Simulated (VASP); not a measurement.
Sc3Al, 8 atoms in the cell. The typed cell holds 8 atoms: a = 6.147 Å, b = 6.129 Å, c = 4.943 Å, α = 90.24°, β = 91.55°, γ = 121.83°. 

- Program: VASP 6.6.1
- Task: single point
- Functional: PBE
- Potentials or basis: VASP PAW PBE potentials, release 64 (Sc_sv, Al)
- Cutoff: 400 eV
- k mesh: 4 × 4 × 4
- Occupations: methfessel-paxton, width 0.0108 eV
- Spin: no spin polarisation
- Dipole correction: no
- k mesh for the DOS: 6 × 6 × 6
- Occupations for the DOS: tetrahedron
- Further INCAR settings: ALGO = Normal; EDIFF = 1e-06; NBANDS = 46

Potentials or basis: VASP PAW PBE potentials, release 64 (Sc_sv, Al).

Launch:

```bash
$ cat potpaw_PBE.64/Sc_sv/POTCAR potpaw_PBE.64/Al/POTCAR > POTCAR
$ cp INCAR.step1 INCAR
$ cp KPOINTS.step1 KPOINTS
$ mpirun -np 1 vasp_std > vasp.out
$ cp INCAR.step2 INCAR
$ cp KPOINTS.step2 KPOINTS
$ mpirun -np 1 vasp_std > vasp.out
```

Hardware: 1 thread of Intel Xeon 8259CL, on a shared host.

Task: How long does it take, and how much memory?

Result: It took 20 min on 1 thread of Intel Xeon 8259CL (shared host), peak memory 0.49 GiB. Counts: k points 112.
